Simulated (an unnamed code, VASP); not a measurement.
## One calculation of BAs, two programs

```
B As
1.0
     3.36571    0.00000    0.00000
    -1.68285    2.91479    0.00000
     0.00000    0.00000   24.60000
B As
1 1
Direct
  0.33333 0.66667 0.33333
  0.66667 0.33333 0.33334
```

Alike in both runs: task single point; functional HSE06; k mesh 6 × 6 × 1; occupations fermi-dirac, width 0.02 eV; non-collinear spin, spin-orbit coupling.

|  | VASP | unnamed code |
| --- | --- | --- |
| version | VASP 6.6.1 | unnamed code |
| potentials or method | VASP PAW PBE potentials, release 64 (B, As) | plane waves, PAW |
| plane-wave cutoff (eV) | 420 | 420 |
| valence electrons in the cell | 8 | 18 |

```csv
,VASP,unnamed code,unnamed code less VASP
net moment per atom (μB),0.00,0.00,0.000
```

VASP's potentials hold 8 valence electrons a cell and the unnamed code's 18, so a difference there can come from the potentials and not from the codes. The unnamed code's warnings: structure snapped to symmetry.

Time and hardware:

- unnamed code: 20 s of wall time on 1 NVIDIA H100 GPU, with 2 threads of an AMD EPYC 7R13 (Zen 3).

Each time is that of a single run on a host shared with other jobs, which can slow it. A run may also have computed things that aren't shown. The unnamed code was a development build. These times show the scale of the cost.
